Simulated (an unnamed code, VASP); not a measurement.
# Ta2SN4 in VASP and in the unnamed code

```
CELL_PARAMETERS angstrom
3.22386 -3.58768 0.03136
3.22498 3.58939 0.06575
-1.68031 0.02883 5.60881
ATOMIC_POSITIONS crystal
Ta 0.25719 0.77686 0.52765
Ta 0.77166 0.29215 0.52641
S 0.91487 0.79729 0.85321
N 0.98423 0.47085 0.33571
N 0.02460 0.04208 0.69659
N 0.45511 0.01225 0.36341
N 0.59233 0.60852 0.69701
```

Change from the starting cell: cell x1, atoms moved at random (sigma 0.05 Å) and cell strained at random (1.5 %), then relaxed without symmetry.

Alike in both runs: functional PBE; k mesh 4 × 4 × 2; occupations gaussian, width 0.1 eV; no spin polarisation.

The unnamed code relaxed the structure, and its values are those at the end. VASP's run is a single point on that final structure, the one shown.

|  | VASP | unnamed code |
| --- | --- | --- |
| version | VASP 6.6.1 | unnamed code |
| potentials or method | VASP PAW PBE potentials, release 64 (Ta_pv, S, N) | scalar-relativistic, plane waves, PAW |
| plane-wave cutoff (eV) | 520 | 420 |
| valence electrons in the cell | 48 | 52 |

The unnamed code gave:

| Quantity | Value |
| --- | --- |
| gap on the k mesh at the Fermi level (eV) | 1.85 |
| least direct gap on the mesh (eV) | 2.09 |
| pressure (GPa) | -0.1 |
| rms of the force components (eV/Å) | 0.008 |

Estimate VASP's values.

gap on the k mesh at the Fermi level (eV): 1.85; least direct gap on the mesh (eV): 2.07; pressure (GPa): 0.2; rms of the force components (eV/Å): 0.064.

VASP's potentials hold 48 valence electrons a cell and the unnamed code's 52, so a difference there can come from the potentials and not from the codes.

The k mesh is coarse, so the values compare programs but aren't converged. Spin-orbit coupling is off throughout.

How long it took:

|  | VASP | unnamed code |
| --- | --- | --- |
| wall time | not given | 227 s |
| run on | 1 core | 1 thread |
| processor | virtual AMD Turin | Intel Xeon at 2.5 GHz (Skylake/Cascade Lake) |
| launch command | `mpirun -np 1 vasp_std > vasp.out` | `dft run input.yaml --threads 1 --pin off --max-ram 2560MiB --backend cpu --events-out ev --progress --plain --runs-dir out` |

Each time is that of a single run on a host shared with other jobs, which can slow it. The unnamed code's time covers its whole relaxation, of 13 steps. The unnamed code was a development build. These times show the scale of the cost.
